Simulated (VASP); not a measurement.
# Ga (Cmce) in VASP: electric field gradients with r2SCAN

Aim: the electric field gradients of Ga with r2SCAN.

Program: VASP 6.6.1. These are calculated values, not measurements. Logs are shortened: lines on timing, memory, paths and dates and some standing lists are left out, and cuts for length are marked.

**1. The cell of the first run**

It takes space group Cmce (No. 64, orthorhombic). Conventional cell: a = 4.523 Å, b = 7.661 Å, c = 4.524 Å, α = 90.00°, β = 90.00°, γ = 90.00°. Within 3.3 Å of Ga (site symmetry m) lie 7 Ga at 2.50 to 2.79 Å.

**2. Electric field gradients, r2SCAN**

POSCAR

```
Ga
1.0
    2.2615000000     -3.8305000000      0.0000000000
    2.2615000000      3.8305000000      0.0000000000
    0.0000000000      0.0000000000      4.5240000000
Ga
4
Direct
    0.8444348044      0.1555651956      0.0819678938
    0.6555651956      0.3444348044      0.5819678938
    0.1555651956      0.8444348044      0.9180321062
    0.3444348044      0.6555651956      0.4180321062
```

INCAR.step1

```
SYSTEM = Ga
PREC = Accurate ; ENCUT = 520
ISMEAR = -1 ; SIGMA = 0.05
LREAL = .FALSE. ; LASPH = .TRUE.
NELM = 80 ; NBANDS = 34
GGA = PE ; ALGO = Normal
EDIFF = 1E-4 ; LWAVE = .TRUE.
LCHARG = .FALSE.
```

INCAR.step2

```
SYSTEM = Ga
PREC = Accurate ; ENCUT = 520
EDIFF = 1E-8 ; ISMEAR = -1
SIGMA = 0.05 ; LREAL = .FALSE.
LASPH = .TRUE. ; NELM = 80
ALGO = Normal ; ISIF = 2
LWAVE = .FALSE. ; LCHARG = .FALSE.
METAGGA = R2SCAN ; LMIXTAU = .TRUE.
LEFG = .TRUE. ; NBANDS = 34
ISTART = 1
```

KPOINTS

```
regular mesh
0
G
  9 9 7
  0 0 0
```

Potentials or basis: VASP PAW PBE potentials, release 64 (Ga_d).

The run is started by

```
cat potpaw_PBE.64/Ga_d/POTCAR > POTCAR
cp INCAR.step1 INCAR
mpirun -np 1 vasp_std > vasp.out
cp INCAR.step2 INCAR
mpirun -np 1 vasp_std > vasp.out
```

OUTCAR:

```text
SYSTEM = Ga
   PREC = Accurate
   ENCUT = 520
   EDIFF = 1E-8
   ISMEAR = -1
   LREAL = .FALSE.
   LASPH = .TRUE.
   NELM = 80
   ISIF = 2
   METAGGA = R2SCAN
   ISTART = 1

 ion  position               nearest neighbor table
   1  0.844  0.156  0.082-   3 2.50   2 2.69   2 2.69   4 2.73   4 2.73   3 2.79   3 2.79
   2  0.656  0.344  0.582-   4 2.50   1 2.69   1 2.69   3 2.73   3 2.73   4 2.79   4 2.79
   3  0.156  0.844  0.918-   1 2.50   4 2.69   4 2.69   2 2.73   2 2.73   1 2.79   1 2.79
   4  0.344  0.656  0.418-   2 2.50   3 2.69   3 2.69   1 2.73   1 2.73   2 2.79   2 2.79

  LATTYP: Found a base centered orthorhombic cell.
 ALAT       =     4.5230000000
 B/A-ratio  =     1.6937873093
 C/A-ratio  =     1.0002210922

  Lattice vectors:

 A1 = (   2.2615000000,  -3.8305000000,   0.0000000000)
 A2 = (   2.2615000000,   3.8305000000,   0.0000000000)
 A3 = (   0.0000000000,   0.0000000000,   4.5240000000)

Analysis of symmetry for initial positions (statically):
=====================================================================
 Subroutine PRICEL returns:
 Original cell was already a primitive cell.

 Routine SETGRP: Setting up the symmetry group for a
 base centered orthorhombic supercell.

 Subroutine GETGRP returns: Found  8 space group operations
 (whereof  4 operations were pure point group operations)
 out of a pool of  8 trial point group operations.

The static configuration has the point symmetry C_2h.
 The point group associated with its full space group is D_2h.

Analysis of symmetry for dynamics (positions and initial velocities):
=====================================================================
 Subroutine PRICEL returns:
 Original cell was already a primitive cell.

 Routine SETGRP: Setting up the symmetry group for a
 base centered orthorhombic supercell.

 Subroutine GETGRP returns: Found  8 space group operations
 (whereof  4 operations were pure point group operations)
 out of a pool of  8 trial point group operations.

The dynamic configuration has the point symmetry C_2h.
 The point group associated with its full space group is D_2h.

 Subroutine INISYM returns: Found  8 space group operations
 (whereof  4 operations are pure point group operations),
 and found     1 'primitive' translations

----------------------------------------------------------------------------------------

                                     Primitive cell

  volume of cell :      78.3799

  direct lattice vectors                    reciprocal lattice vectors
     2.261500000 -3.830500000  0.000000000     0.221092195 -0.130531262  0.000000000
     2.261500000  3.830500000  0.000000000     0.221092195  0.130531262  0.000000000
     0.000000000  0.000000000  4.524000000     0.000000000  0.000000000  0.221043324

  length of vectors
     4.448270731  4.448270731  4.524000000     0.256749234  0.256749234  0.221043324

  position of ions in fractional coordinates (direct lattice)
     0.844434804  0.155565196  0.081967894
     0.655565196  0.344434804  0.581967894
     0.155565196  0.844434804  0.918032106
     0.344434804  0.655565196  0.418032106

  ion indices of the primitive-cell ions
   primitive index   ion index
                 1           1
                 2           2
                 3           3
                 4           4

----------------------------------------------------------------------------------------

 KPOINTS: regular mesh

Automatic generation of k-mesh.
 Grid dimensions read from file:
 generate k-points for:    9    9    7

 Generating k-lattice:

  Cartesian coordinates                     Fractional coordinates (reciprocal lattice)
     0.024565799 -0.014503474  0.000000000     0.111111111 -0.000000000  0.000000000
     0.024565799  0.014503474  0.000000000    -0.000000000  0.111111111  0.000000000
[... 45 lines left out ...]
   ions per type =               4
   NGX,Y,Z   is equivalent  to a cutoff of  13.45, 13.45, 13.23 a.u.
   NGXF,Y,Z  is equivalent  to a cutoff of  26.91, 26.91, 26.46 a.u.
 SYSTEM =  Ga
   PREC   = accura    normal or accurate (medium, high low for compatibility)
   ISTART =      1    job   : 0-new  1-cont  2-samecut
   ICHARG =      0    charge: 1-file 2-atom 10-const
   ISPIN  =      1    spin polarized calculation?
   LNONCOLLINEAR =      F non collinear calculations
   LSORBIT =      F    spin-orbit coupling
   LASPH  =      T    aspherical Exc in radial PAW
   ENCUT  =  520.0 eV  38.22 Ry    6.18 a.u.   8.27  8.27  8.41*2*pi/ulx,y,z
   NELM   =     80;   NELMIN=  2; NELMDL=  0     # of ELM steps
   EDIFF  = 0.1E-07   stopping-criterion for ELM
   LREAL  =      F    real-space projection
   EDIFFG = 0.1E-06   stopping-criterion for IOM
   NSW    =      0    number of steps for IOM
   IBRION =     -1    ionic relax: 0-MD 1-quasi-New 2-CG
   NFREE  =      0    steps in history (QN), initial steepest desc. (CG)
   ISIF   =      2    stress and relaxation
   ISYM   =      2    0-nonsym 1-usesym 2-fastsym
   POTIM  = 0.5000    time-step for ionic-motion
   TEBEG  =    0.0;   TEEND  =   0.0 temperature during run
   PSTRESS=    0.0 pullay stress
   NELECT =      52.0000    total number of electrons
   NUPDOWN=      -1.0000    fix difference up-down
   EMIN   =  10.00;   EMAX   =-10.00  energy-range for DOS
   EFERMI =   0.00;   METHOD = LEGACY
   ISMEAR =    -1;   SIGMA  =   0.05  broadening in eV -4-tet -1-fermi 0-gaus
   EFERMI_NEDOS =   21; number of points for ismear=-14 and -15
   IALGO  =     38    algorithm
   IMIX   =      4    mixing-type and parameters
     AMIX     =   0.40;   BMIX     =  1.00
     AMIX_MAG =   1.60;   BMIX_MAG =  1.00
  volume/ion in A,a.u.               =      19.59       132.23
  Fermi-wavevector in a.u.,A,eV,Ry     =   1.427823  2.698194 27.737908  2.038679
  Thomas-Fermi vector in A             =   2.547951
   LORBIT       =      0    0 simple, 1 ext, 2 COOP (PROOUT), +10 PAW based schemes
   METAGGA = R2SCAN    functional components
   LHFCALC =     F    Hartree Fock is set to
   AEXX    =    0.0000 exact exchange contribution
   IVDW    =     0    specifies the selected vdW correction
   LEPSILON=     F    determine dielectric tensor
   LRPA    =     F    only Hartree local field effects (RPA)
 non-spin polarized calculation
  energy-cutoff  :      520.00
  volume of cell :       78.38
 maximum number of plane-waves:      2131
 NGX is ok and might be reduce to    36

 number of electron      52.0000005 magnetization

 Free energy of the ion-electron system (eV)
  ---------------------------------------------------
  ext. energy  EPLUGINS =         0.00000000
  ---------------------------------------------------
  free energy    TOTEN  =       -45.76117796 eV

  energy without entropy =      -45.75514853  energy(sigma->0) =      -45.75816324

 E-fermi :   4.8981     XC(G=0): -11.6524

 val. band max:        4.8574953391   @ k =   0.1111  -0.0000   0.0000
 cond. band min:       4.9355802314   @ k =   0.1111  -0.0000   0.1429
 fundamental gap:      0.0780848923
 Fermi energy:         4.8981417360

 k-point     1 :       0.0000    0.0000    0.0000
  band No.  band energies     occupation
      1     -10.7601      2.00000
      2     -10.7540      2.00000
      3     -10.7196      2.00000
      4     -10.7010      2.00000
      5     -10.6777      2.00000
      6     -10.6585      2.00000
[... 877 lines left out ...]
     33      12.1976      0.00000
     34      13.1563      0.00000

 [... further k-points ...]

------------------------ aborting loop because EDIFF is reached ----------------------------------------

  FORCE on cell =-STRESS in cart. coord.  units (eV):
  Direction    XX          YY          ZZ          XY          YZ          ZX
  --------------------------------------------------------------------------------------
  -------------------------------------------------------------------------------------
  Total       -0.4947741     -0.6342177     -0.4989454      0.0000000      0.0000000      0.0000000
  in kB      -10.1137655    -12.9641580    -10.1990312      0.0000000      0.0000000      0.0000000
  external PRESSURE =     -11.0923182 kB  Pullay stress =       0.0000000 kB

 VOLUME and BASIS-vectors are now :
 -----------------------------------------------------------------------------
  energy-cutoff  :      520.00
  volume of cell :       78.38
      direct lattice vectors                 reciprocal lattice vectors
     2.261500000 -3.830500000  0.000000000     0.221092195 -0.130531262  0.000000000
     2.261500000  3.830500000  0.000000000     0.221092195  0.130531262  0.000000000
     0.000000000  0.000000000  4.524000000     0.000000000  0.000000000  0.221043324

 POSITION                                       TOTAL-FORCE (eV/Angst)
 -----------------------------------------------------------------------------------
      2.26150     -2.63872      0.37082         0.000000      0.031829      0.027566
      2.26150     -1.19178      2.63282         0.000000     -0.031829      0.027566
      2.26150      2.63872      4.15318         0.000000     -0.031829     -0.027566
      2.26150      1.19178      1.89118         0.000000      0.031829     -0.027566
 -----------------------------------------------------------------------------------
    total drift:                                0.000000     -0.000000      0.000000

  FREE ENERGIE OF THE ION-ELECTRON SYSTEM (eV)
  ---------------------------------------------------
  free  energy   TOTEN  =       -45.7611779627 eV

  energy  without entropy=      -45.7551485250  energy(sigma->0) =      -45.75816324

 Electric field gradients (V/A^2)
---------------------------------------------------------------------
 ion       V_xx      V_yy      V_zz      V_xy      V_xz      V_yz
---------------------------------------------------------------------
   1      27.986   -35.472     7.485    -0.000     0.000   -25.175
   2      27.986   -35.472     7.485    -0.000     0.000    25.175
   3      27.986   -35.472     7.485    -0.000     0.000   -25.175
   4      27.986   -35.472     7.485     0.000    -0.000    25.175
---------------------------------------------------------------------

 Electric field gradients after diagonalization (V/A^2)
 (convention: |V_zz| > |V_xx| > |V_yy|)
----------------------------------------------------------------------
 ion       V_xx      V_yy      V_zz     asymmetry (V_yy - V_xx)/ V_zz
----------------------------------------------------------------------
   1      27.986    19.099   -47.085       0.189
   2      27.986    19.099   -47.085       0.189
   3      27.986    19.099   -47.085       0.189
   4      27.986    19.099   -47.085       0.189
----------------------------------------------------------------------

           NMR quadrupolar parameters

 Cq : quadrupolar parameter    Cq=e*Q*V_zz/h
 eta: asymmetry parameters     (V_yy - V_xx)/ V_zz
 Q  : nuclear electric quadrupole moment in mb (millibarn)
----------------------------------------------------------------------
 ion       Cq(MHz)       eta       Q (mb)
----------------------------------------------------------------------
   1      -0.114       0.189       1.000
   2      -0.114       0.189       1.000
   3      -0.114       0.189       1.000
   4      -0.114       0.189       1.000
----------------------------------------------------------------------
```

It took 29 min on 1 thread of AMD EPYC (Zen 3), shared host; peak memory 0.31 GiB.

Results:

```
Free energy                             : -45.7612 eV
Pressure                                : -1.1 GPa
Largest force                           : 0.042 eV/Å
Band gap on the k mesh                  : zero (bands 26 and 27 overlap by 0.95 eV)
Largest electric field gradient by atom : Ga -47.1 V/Å²
```

Forces in eV/Å, atoms in the order of the input:
```
Ga   0.000  0.032  0.028
Ga   0.000 -0.032  0.028
Ga   0.000 -0.032 -0.028
Ga   0.000  0.032 -0.028
```

Levels at points of the mesh, in eV from the Fermi level:
```tsv
k point	band 24	band 25	band 26	band 27	band 28	band 29
(0.00, 0.00, 0.00)	-1.87	-1.73	-0.85	0.96	1.15	1.16
```

Electric field gradients, principal values (V/Å²):
| atom | least | middle | greatest (by size) |
| --- | --- | --- | --- |
| 1 Ga | 19.099 | 27.986 | -47.085 |
| 2 Ga | 19.099 | 27.986 | -47.085 |
| 3 Ga | 19.099 | 27.986 | -47.085 |
| 4 Ga | 19.099 | 27.986 | -47.085 |

Caveat: without QUAD_EFG the Cq values of the log hold for a quadrupole moment of 1 mb, not for the nuclei; the PAW data sets were made with another functional, which shifts forces and pressure a little.

The gap in the log of VASP goes by the Fermi energy; the results here count the filled bands.